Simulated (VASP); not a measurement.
# InSb (Pmm2) in VASP: single point with PBE

Aim: the single point of InSb with PBE.

Program: VASP 6.6.1. These are calculated values, not measurements. Logs are shortened: lines on timing, memory, paths and dates and some standing lists are left out, and cuts for length are marked.

## 1. The cell of the first run

The typed cell holds 2 atoms: a = 3.246 Å, b = 6.546 Å, c = 2.936 Å, α = 90.00°, β = 90.00°, γ = 90.00°.

## 2. Single point, PBE (strain +0.050 along x and y, -0.050 along z)

INCAR

```
SYSTEM = InSb
ALGO = Normal
EDIFF = 1E-7
ENCUT = 520
GGA = PE
ISIF = 2
ISMEAR = 0
LASPH = .True.
LCHARG = .False.
LREAL = .False.
LWAVE = .False.
NBANDS = 16
NELM = 80
PREC = Accurate
SIGMA = 0.15
```

KPOINTS

```
k-points
0
Gamma
  20 10 20
  0 0 0
```

POSCAR

```
InSb
1.0
    3.2455756195      0.0000000000      0.0000000000
    0.0000000000      6.5455174966      0.0000000000
    0.0000000000      0.0000000000      2.9362114208
In Sb
1 1
Direct
    0.0000000000      0.0000000000      0.1245711321
    0.0000000000      0.5000000000      0.1254288679
```

Potentials or basis: VASP PAW PBE potentials, release 64 (In_d, Sb).

Command:

```
cat potpaw_PBE.64/In_d/POTCAR potpaw_PBE.64/Sb/POTCAR > POTCAR
mpirun -np 1 vasp_std > vasp.out
```

OUTCAR:

```text
SYSTEM = InSb
   EDIFF = 1E-7
   ENCUT = 520
   GGA = PE
   ISIF = 2
   ISMEAR = 0
   LASPH = .True.
   LREAL = .False.
   NELM = 80
   PREC = Accurate

 ion  position               nearest neighbor table
   1  0.000  0.000  0.125-   2 3.27   2 3.27
   2  0.000  0.500  0.125-   1 3.27   1 3.27

  LATTYP: Found a simple orthorhombic cell.
 ALAT       =     2.9362114208
 B/A-ratio  =     1.1053616904
 C/A-ratio  =     2.2292391652

  Lattice vectors:

 A1 = (   0.0000000000,   0.0000000000,   2.9362114208)
 A2 = (   3.2455756195,   0.0000000000,   0.0000000000)
 A3 = (   0.0000000000,   6.5455174966,   0.0000000000)

Analysis of symmetry for initial positions (statically):
=====================================================================
 Subroutine PRICEL returns:
 Original cell was already a primitive cell.

 Routine SETGRP: Setting up the symmetry group for a
 simple orthorhombic supercell.

 Subroutine GETGRP returns: Found  4 space group operations
 (whereof  4 operations were pure point group operations)
 out of a pool of  8 trial point group operations.

The static configuration has the point symmetry C_2v.

Analysis of symmetry for dynamics (positions and initial velocities):
=====================================================================
 Subroutine PRICEL returns:
 Original cell was already a primitive cell.

 Routine SETGRP: Setting up the symmetry group for a
 simple orthorhombic supercell.

 Subroutine GETGRP returns: Found  4 space group operations
 (whereof  4 operations were pure point group operations)
 out of a pool of  8 trial point group operations.

The dynamic configuration has the point symmetry C_2v.

 Subroutine INISYM returns: Found  4 space group operations
 (whereof  4 operations are pure point group operations),
 and found     1 'primitive' translations

----------------------------------------------------------------------------------------

                                     Primitive cell

  volume of cell :      62.3768

  direct lattice vectors                    reciprocal lattice vectors
     3.245575619  0.000000000  0.000000000     0.308111755  0.000000000  0.000000000
     0.000000000  6.545517497  0.000000000     0.000000000  0.152776308  0.000000000
     0.000000000  0.000000000  2.936211421     0.000000000  0.000000000  0.340574930

  length of vectors
     3.245575619  6.545517497  2.936211421     0.308111755  0.152776308  0.340574930

  position of ions in fractional coordinates (direct lattice)
     0.000000000  0.000000000  0.124571132
     0.000000000  0.500000000  0.125428868

  ion indices of the primitive-cell ions
   primitive index   ion index
                 1           1
                 2           2

----------------------------------------------------------------------------------------

 KPOINTS: k-points

Automatic generation of k-mesh.
 Grid dimensions read from file:
 generate k-points for:   20   10   20

 Generating k-lattice:

  Cartesian coordinates                     Fractional coordinates (reciprocal lattice)
     0.015405588  0.000000000  0.000000000     0.050000000  0.000000000  0.000000000
     0.000000000  0.015277631  0.000000000     0.000000000  0.100000000  0.000000000
     0.000000000  0.000000000  0.017028747     0.000000000  0.000000000  0.050000000

  Length of vectors
     0.015405588  0.015277631  0.017028747

  Shift w.r.t. Gamma in fractional coordinates (k-lattice)
     0.000000000  0.000000000  0.000000000

 Subroutine IBZKPT returns following result:
 ===========================================

 Found    726 irreducible k-points:

 Following reciprocal coordinates:
            Coordinates               Weight
  0.000000  0.000000  0.000000      1.000000
  0.050000  0.000000  0.000000      2.000000
  0.100000  0.000000  0.000000      2.000000
  0.150000  0.000000  0.000000      2.000000
  0.200000  0.000000  0.000000      2.000000
  0.250000  0.000000  0.000000      2.000000
[... 16 lines left out ...]
  0.000000  0.200000  0.000000      2.000000
  0.050000  0.200000  0.000000      4.000000
 [... further k-points ...]
   k-points           NKPTS =    726   k-points in BZ     NKDIM =    726   number of bands    NBANDS=     16
   number of dos      NEDOS =    301   number of ions     NIONS =      2
   total plane-waves  NPLWV =  28800
   dimension x,y,z NGX =    24 NGY =   50 NGZ =   24
   dimension x,y,z NGXF=    48 NGYF=  100 NGZF=   48
   ions per type =               1   1
   NGX,Y,Z   is equivalent  to a cutoff of  12.29, 12.70, 13.59 a.u.
   NGXF,Y,Z  is equivalent  to a cutoff of  24.59, 25.40, 27.18 a.u.
 SYSTEM =  InSb
   PREC   = accura    normal or accurate (medium, high low for compatibility)
   ISTART =      0    job   : 0-new  1-cont  2-samecut
   ICHARG =      2    charge: 1-file 2-atom 10-const
   ISPIN  =      1    spin polarized calculation?
   LNONCOLLINEAR =      F non collinear calculations
   LSORBIT =      F    spin-orbit coupling
   LASPH  =      T    aspherical Exc in radial PAW
   ENCUT  =  520.0 eV  38.22 Ry    6.18 a.u.   6.03 12.17  5.46*2*pi/ulx,y,z
   NELM   =     80;   NELMIN=  2; NELMDL= -5     # of ELM steps
   EDIFF  = 0.1E-06   stopping-criterion for ELM
   LREAL  =      F    real-space projection
   EDIFFG = 0.1E-05   stopping-criterion for IOM
   NSW    =      0    number of steps for IOM
   IBRION =     -1    ionic relax: 0-MD 1-quasi-New 2-CG
   NFREE  =      0    steps in history (QN), initial steepest desc. (CG)
   ISIF   =      2    stress and relaxation
   ISYM   =      2    0-nonsym 1-usesym 2-fastsym
   POTIM  = 0.5000    time-step for ionic-motion
   TEBEG  =    0.0;   TEEND  =   0.0 temperature during run
   PSTRESS=    0.0 pullay stress
   NELECT =      18.0000    total number of electrons
   NUPDOWN=      -1.0000    fix difference up-down
   EMIN   =  10.00;   EMAX   =-10.00  energy-range for DOS
   EFERMI =   0.00;   METHOD = LEGACY
   ISMEAR =     0;   SIGMA  =   0.15  broadening in eV -4-tet -1-fermi 0-gaus
   EFERMI_NEDOS =   21; number of points for ismear=-14 and -15
   IALGO  =     38    algorithm
   IMIX   =      4    mixing-type and parameters
     AMIX     =   0.40;   BMIX     =  1.00
     AMIX_MAG =   1.60;   BMIX_MAG =  1.00
  volume/ion in A,a.u.               =      31.19       210.47
  Fermi-wavevector in a.u.,A,eV,Ry     =   1.081827  2.044357 15.923586  1.170351
  Thomas-Fermi vector in A             =   2.217854
   LORBIT       =      0    0 simple, 1 ext, 2 COOP (PROOUT), +10 PAW based schemes
   GGA     = PE    functional components
   LHFCALC =     F    Hartree Fock is set to
   AEXX    =    0.0000 exact exchange contribution
   IVDW    =     0    specifies the selected vdW correction
   LEPSILON=     F    determine dielectric tensor
   LRPA    =     F    only Hartree local field effects (RPA)
 non-spin polarized calculation
 Gauss-broadening in eV      SIGMA  =   0.15
  energy-cutoff  :      520.00
  volume of cell :       62.38
 maximum number of plane-waves:      1708
   NGX = 13   NGY = 25   NGZ = 11

 number of electron      17.9999994 magnetization

 Free energy of the ion-electron system (eV)
  ---------------------------------------------------
  ext. energy  EPLUGINS =         0.00000000
  ---------------------------------------------------
  free energy    TOTEN  =        -6.46113511 eV

  energy without entropy =       -6.44636534  energy(sigma->0) =       -6.45375022

 E-fermi :   6.0247     XC(G=0):  -9.3825

 val. band max:        6.0218198537   @ k =   0.0500   0.2000   0.4000
 cond. band min:       6.0251857771   @ k =   0.4000   0.1000   0.3000
 fundamental gap:      0.0033659234
 Fermi energy:         6.0246715597

 k-point     1 :       0.0000    0.0000    0.0000
  band No.  band energies     occupation
      1      -8.9773      2.00000
      2      -8.6584      2.00000
      3      -8.4033      2.00000
      4      -8.2950      2.00000
      5      -8.2523      2.00000
      6      -5.3327      2.00000
[... 8 lines left out ...]
     15      16.1098      0.00000
     16      16.4245      0.00000

 k-point     2 :       0.0500    0.0000    0.0000
  band No.  band energies     occupation
      1      -8.9743      2.00000
      2      -8.6524      2.00000
      3      -8.4071      2.00000
      4      -8.2947      2.00000
      5      -8.2548      2.00000
      6      -5.3012      2.00000
[... 8 lines left out ...]
     15      16.0333      0.00000
     16      16.1992      0.00000

 k-point     3 :       0.1000    0.0000    0.0000
  band No.  band energies     occupation
      1      -8.9658      2.00000
      2      -8.6347      2.00000
      3      -8.4181      2.00000
      4      -8.2940      2.00000
      5      -8.2621      2.00000
      6      -5.2073      2.00000
[... 8 lines left out ...]
     15      14.8693      0.00000
     16      16.4031      0.00000

 k-point     4 :       0.1500    0.0000    0.0000
  band No.  band energies     occupation
      1      -8.9538      2.00000
      2      -8.6058      2.00000
      3      -8.4352      2.00000
      4      -8.2928      2.00000
      5      -8.2734      2.00000
      6      -5.0528      2.00000
[... 8 lines left out ...]
     15      15.5906      0.00000
     16      16.8001      0.00000

 k-point     5 :       0.2000    0.0000    0.0000
  band No.  band energies     occupation
      1      -8.9404      2.00000
      2      -8.5678      2.00000
      3      -8.4565      2.00000
      4      -8.2913      2.00000
      5      -8.2877      2.00000
      6      -4.8415      2.00000
[... 8 lines left out ...]
     15      16.1621      0.00000
     16      17.0800      0.00000

 k-point     6 :       0.2500    0.0000    0.0000
  band No.  band energies     occupation
      1      -8.9275      2.00000
      2      -8.5239      2.00000
      3      -8.4800      2.00000
      4      -8.3034      2.00000
      5      -8.2897      2.00000
      6      -4.5800      2.00000
[... 8 lines left out ...]
     15      16.4992      0.00000
     16      17.4229      0.00000

 k-point     7 :       0.3000    0.0000    0.0000
  band No.  band energies     occupation
      1      -8.9161      2.00000
      2      -8.5032      2.00000
      3      -8.4786      2.00000
      4      -8.3191      2.00000
      5      -8.2881      2.00000
      6      -4.2803      2.00000
[... 8 lines left out ...]
     15      16.7962      0.00000
     16      17.8122      0.00000

 k-point     8 :       0.3500    0.0000    0.0000
  band No.  band energies     occupation
      1      -8.9069      2.00000
      2      -8.5240      2.00000
      3      -8.4367      2.00000
      4      -8.3332      2.00000
      5      -8.2866      2.00000
      6      -3.9631      2.00000
[... 8 lines left out ...]
     15      17.0697      0.00000
     16      18.2213      0.00000

 k-point     9 :       0.4000    0.0000    0.0000
  band No.  band energies     occupation
      1      -8.9002      2.00000
      2      -8.5404      2.00000
      3      -8.4030      2.00000
      4      -8.3444      2.00000
      5      -8.2855      2.00000
      6      -3.6641      2.00000
[... 8 lines left out ...]
     15      17.2074      0.00000
     16      18.1837      0.00000
[... 172 lines left out ...]
 k-point    19 :       0.3500    0.1000    0.0000
  band No.  band energies     occupation
      1      -8.9069      2.00000
      2      -8.5241      2.00000
      3      -8.4360      2.00000
      4      -8.3332      2.00000
      5      -8.2867      2.00000
      6      -3.9577      2.00000
[... 8 lines left out ...]
     15      16.8868      0.00000
     16      17.9799      0.00000

 k-point    20 :       0.4000    0.1000    0.0000
  band No.  band energies     occupation
      1      -8.9002      2.00000
      2      -8.5405      2.00000
      3      -8.4024      2.00000
      4      -8.3444      2.00000
      5      -8.2855      2.00000
      6      -3.6596      2.00000
[... 8 lines left out ...]
     15      16.7001      0.00000
     16      18.0268      0.00000

 k-point    21 :       0.4500    0.1000    0.0000
  band No.  band energies     occupation
      1      -8.8961      2.00000
      2      -8.5509      2.00000
      3      -8.3806      2.00000
      4      -8.3515      2.00000
      5      -8.2848      2.00000
      6      -3.4355      2.00000
[... 8 lines left out ...]
     15      16.4682      0.00000
     16      18.3537      0.00000

 k-point    22 :       0.5000    0.1000    0.0000
  band No.  band energies     occupation
      1      -8.8948      2.00000
      2      -8.5545      2.00000
      3      -8.3730      2.00000
      4      -8.3540      2.00000
      5      -8.2845      2.00000
      6      -3.3501      2.00000
[... 8 lines left out ...]
     15      16.4056      0.00000
     16      18.5981      0.00000

 k-point    23 :       0.0000    0.2000    0.0000
  band No.  band energies     occupation
      1      -8.9772      2.00000
      2      -8.6552      2.00000
      3      -8.4034      2.00000
      4      -8.2950      2.00000
      5      -8.2523      2.00000
      6      -5.3048      2.00000
[... 8 lines left out ...]
     15      16.0910      0.00000
     16      16.2165      0.00000

 k-point    24 :       0.0500    0.2000    0.0000
  band No.  band energies     occupation
      1      -8.9741      2.00000
      2      -8.6493      2.00000
      3      -8.4072      2.00000
      4      -8.2948      2.00000
      5      -8.2548      2.00000
      6      -5.2734      2.00000
[... 8 lines left out ...]
     15      16.2354      0.00000
     16      16.2584      0.00000

 [... further k-points ...]
[... 5 lines left out ...]
  --------------------------------------------------------------------------------------
  -------------------------------------------------------------------------------------
  Total       -1.4185490     -1.4097571      1.9232412      0.0000000      0.0000000      0.0000000
  in kB      -36.4361002    -36.2102758     49.3993557      0.0000000      0.0000000      0.0000000
  external PRESSURE =      -7.7490068 kB  Pullay stress =       0.0000000 kB

 VOLUME and BASIS-vectors are now :
 -----------------------------------------------------------------------------
  energy-cutoff  :      520.00
  volume of cell :       62.38
      direct lattice vectors                 reciprocal lattice vectors
     3.245575619  0.000000000  0.000000000     0.308111755  0.000000000  0.000000000
     0.000000000  6.545517497  0.000000000     0.000000000  0.152776308  0.000000000
     0.000000000  0.000000000  2.936211421     0.000000000  0.000000000  0.340574930

 POSITION                                       TOTAL-FORCE (eV/Angst)
 -----------------------------------------------------------------------------------
      0.00000      0.00000      0.36577         0.000000      0.000000      0.000392
      0.00000      3.27276      0.36829         0.000000      0.000000     -0.000392
 -----------------------------------------------------------------------------------
    total drift:                                0.000000      0.000000     -0.000054

  FREE ENERGIE OF THE ION-ELECTRON SYSTEM (eV)
  ---------------------------------------------------
  free  energy   TOTEN  =        -6.4611351092 eV

  energy  without entropy=       -6.4463653367  energy(sigma->0) =       -6.45375022
```

It took 8.5 min on 1 thread of Intel Xeon 8259CL, shared host; peak memory 0.8 GiB.

What came out:

| Quantity | Value |
| --- | --- |
| Free energy | -6.4611 eV |
| Pressure | -0.8 GPa |
| Band gap on the k mesh | zero (bands 9 and 10 overlap by 4.91 eV) |

Levels at points of the mesh, in eV from the Fermi level:
| k point | band 5 | band 6 | band 7 | band 8 | band 9 | band 10 | band 11 | band 12 | band 13 | band 14 |
| --- | --- | --- | --- | --- | --- | --- | --- | --- | --- | --- |
| (0.00, 0.00, 0.00) | -14.28 | -11.36 | -6.98 | -4.25 | 2.96 | 4.03 | 5.88 | 7.12 | 7.14 | 7.60 |
| (0.50, 0.00, 0.00) | -14.31 | -9.38 | -4.65 | -4.17 | -2.36 | -1.70 | 2.86 | 6.07 | 7.53 | 10.01 |
| (0.00, 0.50, 0.00) | -14.28 | -11.27 | -7.83 | -1.41 | -0.14 | 3.07 | 5.99 | 6.65 | 7.21 | 9.66 |
| (0.50, 0.50, 0.00) | -14.31 | -9.34 | -5.15 | -4.44 | -2.32 | 0.57 | 2.17 | 5.29 | 6.00 | 7.62 |
| (0.00, 0.00, 0.50) | -14.21 | -8.03 | -4.89 | -2.74 | -1.67 | -1.38 | 3.25 | 5.62 | 7.19 | 10.25 |
| (0.50, 0.00, 0.50) | -14.07 | -5.85 | -3.30 | -1.95 | 0.39 | 0.39 | 0.46 | 1.46 | 3.06 | 5.69 |
| (0.00, 0.50, 0.50) | -14.21 | -7.99 | -4.73 | -3.83 | -2.18 | 1.68 | 3.28 | 5.50 | 5.71 | 6.33 |
| (0.50, 0.50, 0.50) | -14.07 | -5.85 | -3.19 | -1.80 | -1.15 | -0.03 | 0.95 | 3.31 | 4.00 | 4.79 |

Caveat: the cell differs from its parent crystal (strain +0.050 along x and y, -0.050 along z); spin-orbit coupling is left out, which moves the levels of the heavy elements.
